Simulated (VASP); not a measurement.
Ag, 8 atoms in the cell. The structure is cubic, space group Pm-3n (No. 223). The conventional cell has a = 5.224 Å, b = 5.224 Å, c = 5.224 Å, α = 90.00°, β = 90.00°, γ = 90.00°. Ag (site symmetry m-3) has 12 Ag at 2.92 Å within 3.8 Å. Ag (site symmetry -4m2) has 14 Ag at 2.61 to 3.20 Å within 3.4 Å. 

* Program: VASP 6.6.1
* Task: single point
* Functional: r2SCAN
* Potentials or basis: VASP PAW PBE potentials, release 64 (Ag)
* Cutoff: 550 eV
* k mesh: 5 × 5 × 5
* Occupations: fermi-dirac, width 0.1 eV
* Spin: no spin polarisation
* Dipole correction: no
* Further INCAR settings: ALGO = Normal; EDIFF = 1e-06; NBANDS = 54

Potentials or basis: VASP PAW PBE potentials, release 64 (Ag).

Run with:

```bash
$ cat potpaw_PBE.64/Ag/POTCAR > POTCAR
$ cp INCAR.step1 INCAR
$ mpirun -np 1 vasp_std > vasp.out
$ cp INCAR.step2 INCAR
$ mpirun -np 1 vasp_std > vasp.out
```

Hardware: 1 thread of Intel Xeon 8481C (shared host).

Question: Estimate the wall time of this run.

Answer: Wall time 5.4 min on 1 thread of Intel Xeon 8481C (shared host), peak memory 0.27 GiB. Counts: k points 10.
